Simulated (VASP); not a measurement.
**TiCo2: relaxation of cell and atoms with LDA**

Crystal: TiCo2.

```
Ti Co
1.0
     0.00000    3.24374    3.24374
     3.24374    0.00000    3.24374
     3.24374    3.24374    0.00000
Ti Co
2 4
Direct
  0.50000 0.50000 0.50000
  0.75000 0.75000 0.75000
  0.12500 0.12500 0.12500
  0.62500 0.12500 0.12500
  0.12500 0.12500 0.62500
  0.12500 0.62500 0.12500
```

```json
{
  "Program": "VASP 6.6.1",
  "Task": "relaxation of cell and atoms",
  "Functional": "LDA",
  "Potentials or basis": "VASP PAW LDA potentials, release 64 (Ti_sv, Co)",
  "Cutoff": "600 eV",
  "k mesh": "10 × 10 × 10",
  "Occupations": "fermi-dirac, width 0.15 eV",
  "Spin": "no spin polarisation",
  "Dipole correction": "no",
  "Further INCAR settings": "ALGO = Fast; EDIFF = 1e-06; IBRION = 2; EDIFFG = -0.001; NSW = 80; ISIF = 3"
}
```

- Relaxed volume: 11.39 Å³/atom
- Relaxed cell: a = 4.589 Å, b = 4.589 Å, c = 4.589 Å, α = 60.00°, β = 60.00°, γ = 60.00°
- Space group after relaxing (to 0.1 Å): Fd-3m (No. 227)
- Energy gained by relaxing: 0.0 meV/atom
- Ionic steps: 6
- Pressure after relaxing: 0.0 GPa
- Band gap on the k mesh: zero (bands 30 and 31 overlap by 0.84 eV)

Step by step:
```tsv
step	energy change (eV)	largest force (eV/Å)	pressure (GPa)	volume (Å³)
1	0.0000	0.0000	0.27	68.26
2	0.0000	0.0000	-0.40	68.45
3	-0.0001	0.0000	-0.06	68.35
4	-0.0001	0.0000	0.03	68.34
5	-0.0001	0.0000	-0.03	68.34
6	-0.0001	0.0000	-0.01	68.34
```

Final structure:
```
Ti Co
1.0
     0.00000    3.24500    3.24500
     3.24500    0.00000    3.24500
     3.24500    3.24500    0.00000
Ti Co
2 4
Direct
  0.50000 0.50000 0.50000
  0.75000 0.75000 0.75000
  0.12500 0.12500 0.12500
  0.62500 0.12500 0.12500
  0.12500 0.12500 0.62500
  0.12500 0.62500 0.12500
```

Levels at points of the mesh, in eV from the Fermi level:
```
           k point  band 27  band 28  band 29  band 30  band 31  band 32  band 33  band 34
(0.00, 0.00, 0.00)    -0.67    -0.67    -0.59    -0.59    -0.59     0.89     0.89     0.89
(0.50, 0.00, 0.00)    -0.65    -0.39    -0.39     0.14     0.14     0.63     0.63     0.89
(0.50, 0.50, 0.00)    -0.60    -0.60    -0.56    -0.56     0.00     0.00     0.97     0.97
```

It took 8.4 min on 1 thread of Intel(R) Xeon(R) 6975P-C (Granite Rapids) (shared host), peak memory 0.29 GiB.

Caveat: the run has no spin polarisation. Spin polarisation is off, so any magnetic state and its effect on volume and gap are missing.
